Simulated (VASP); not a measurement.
# KSrBr3: single point with LDA

The system is KSrBr3.

```
CELL_PARAMETERS angstrom
5.77929 0.00000 0.00000
0.00000 5.77929 0.00000
0.00000 0.00000 5.77929
ATOMIC_POSITIONS crystal
K 0.00000 0.00000 0.00000
Sr 0.50000 0.50000 0.50000
Br 0.50000 0.50000 0.00000
Br 0.50000 0.00000 0.50000
Br 0.00000 0.50000 0.50000
```

```yaml
Program: VASP 6.6.1
Task: single point
Functional: LDA
Potentials_or_basis: VASP PAW LDA potentials, release 64 (K_sv, Sr_sv, Br)
Cutoff: 500 eV
k_mesh: 4 × 4 × 4
Occupations: gaussian, width 0.05 eV
Spin: no spin polarisation
```

```
Pressure               : 0.0 GPa
Band gap on the k mesh : 3.51 eV (least direct gap 3.74 eV)
```

Levels at points of the mesh, in eV from the valence-band top:
```
           k point  band 16  band 17  band 18  band 19  band 20  band 21  band 22  band 23  band 24  band 25
(0.00, 0.00, 0.00)    -0.55    -0.55    -0.23    -0.23    -0.23     3.51     4.95     4.95     4.95     5.97
(0.50, 0.00, 0.00)    -0.91    -0.91    -0.69    -0.33    -0.33     5.17     5.33     5.35     6.36     6.36
(0.50, 0.50, 0.00)    -0.92    -0.87    -0.87    -0.83    -0.01     5.92     6.49     6.49     6.71     6.71
(0.50, 0.50, 0.50)    -1.51    -1.51     0.00     0.00     0.00     4.85     6.27     6.27     6.27     7.74
```

Run time: 45 s on 1 thread of Intel(R) Xeon(R) Processor (Emerald Rapids), with other jobs on the host, peak memory 0.24 GiB.

A k mesh can miss the band edges.
